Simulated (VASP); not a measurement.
## Zn4Se3S: single point with LDA

The system is Zn4Se3S.

```xyz
8
Lattice="-2.7734 2.7734 0.0000 -2.7744 -5.5478 2.7246 2.7745 2.7745 5.4504" Properties=species:S:1:pos:R:3 pbc="T T T"
Zn   -0.0573   -0.0573    0.0519
Zn   -2.7724    0.0010    2.6414
Zn    0.0150    2.7884    2.7136
Zn    0.0420    0.0420    5.4953
S    -1.3912   -1.3912    1.3732
Se   -4.1588   -1.3855    4.0524
Se   -1.3874    1.3860    4.0836
Se   -1.3833   -1.3833    6.8386
```

This cell differs from its parent crystal: strained cell.

```
Program                : VASP 6.6.1
Task                   : single point
Functional             : LDA
Potentials or basis    : VASP PAW LDA potentials, release 64 (Zn, S, Se)
Cutoff                 : 520 eV
k mesh                 : 8 × 8 × 4
Occupations            : gaussian, width 0.02 eV
Spin                   : no spin polarisation
Dipole correction      : no
Further INCAR settings : ALGO = Normal; EDIFF = 1e-07; NBANDS = 46
```

```
Pressure               : -0.3 GPa
Largest force          : 0.009 eV/Å
Band gap on the k mesh : 1.37 eV
```

Forces in eV/Å, atoms in the order of the input:
```
Zn  -0.005 -0.005  0.004
Zn   0.000  0.000 -0.008
Zn   0.000  0.000 -0.001
Zn   0.005  0.005  0.006
S   -0.001 -0.001  0.003
Se   0.001  0.001 -0.003
Se  -0.002 -0.002  0.000
Se   0.002  0.002 -0.001
```

Stress tensor (GPa, compression positive):
```
-0.53  0.00  0.00
 0.00 -0.53  0.00
 0.00  0.00  0.16
```

Levels at points of the mesh, in eV from the valence-band top:
```csv
k point,band 33,band 34,band 35,band 36,band 37,band 38,band 39,band 40
"(0.00, 0.00, 0.00)",-1.01,-0.09,-0.03,0.00,1.37,2.56,3.49,3.70
"(0.50, 0.00, 0.00)",-2.38,-2.23,-1.61,-1.37,4.28,4.30,4.33,4.43
"(0.00, 0.50, 0.00)",-0.75,-0.65,-0.43,-0.35,2.48,2.64,2.74,2.95
"(0.00, 0.00, 0.50)",-1.02,-0.99,-0.82,-0.77,3.33,3.55,3.82,3.97
"(0.50, 0.00, 0.50)",-1.92,-1.60,-1.04,-0.94,2.55,2.74,3.43,3.60
"(0.00, 0.50, 0.50)",-1.64,-1.54,-0.77,-0.50,3.31,3.57,3.67,3.69
```

It took 14 min on 1 thread of Intel(R) Xeon(R) Processor (Emerald Rapids), with other jobs on the host, peak memory 0.56 GiB.

Caveat: the cell differs from its parent crystal (strained cell). A k mesh can miss the band edges.
